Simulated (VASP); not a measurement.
A run of VASP 6.6.1 is set up as follows.

Contents of INCAR:

```
PREC = Accurate
ENCUT = 500
EDIFF = 1E-7
ISMEAR = 0
SIGMA = 0.01
LREAL = F
LASPH = T
NELM = 120
ALGO = Normal
ISIF = 3
LWAVE = F
LCHARG = F
GGA = PS
IBRION = 2
NSW = 100
EDIFFG = -0.002
GGA_COMPAT = F
NELMIN = 4
```

KPOINTS

```
Automatic mesh
0
Gamma
  10 10 10
```

The input POSCAR:

```
SnTe
1.0
    0.0000000000      3.1500000000      3.1500000000
    3.1500000000      0.0000000000      3.1500000000
    3.1500000000      3.1500000000      0.0000000000
Sn Te
1 1
Direct
    0.0000000000      0.0000000000      0.0000000000
    0.5000000000      0.5000000000      0.5000000000
```

Potentials or basis: VASP PAW PBE potentials, release 64 (Sn_d, Te).

Launch:

```bash
$ cat potpaw_PBE.64/Sn_d/POTCAR potpaw_PBE.64/Te/POTCAR > POTCAR
$ mpirun -np 1 vasp_std > vasp.out
```

Task: Predict the band gap on the k mesh.

Result: 0.16 eV.

Task: Estimate the relaxed volume.

Result: 31.09 Å³/atom.

Final structure:
```cif
data_structure
_symmetry_space_group_name_H-M 'P 1'
_symmetry_Int_Tables_number 1
_cell_length_a 4.4466
_cell_length_b 4.4466
_cell_length_c 4.4466
_cell_angle_alpha 60.000
_cell_angle_beta 60.000
_cell_angle_gamma 60.000
_cell_volume 62.17
loop_
_atom_site_label
_atom_site_type_symbol
_atom_site_fract_x
_atom_site_fract_y
_atom_site_fract_z
_atom_site_occupancy
Sn1 Sn 0.00000 0.00000 0.00000 1
Te1 Te 0.50000 0.50000 0.50000 1
```

Caveat: semilocal functionals underestimate gaps, and a narrow one can read as zero; the PAW data sets were made with another functional, which shifts forces and pressure a little; spin-orbit coupling is left out, which moves the levels of the heavy elements. A k mesh can miss the band edges.

Time and hardware: the PBEsol cell relaxation behind this (2 atoms in its input) took 91 s (wall time) on one MPI rank of Intel Xeon 8481C. The host was shared with other jobs, which can slow a run.
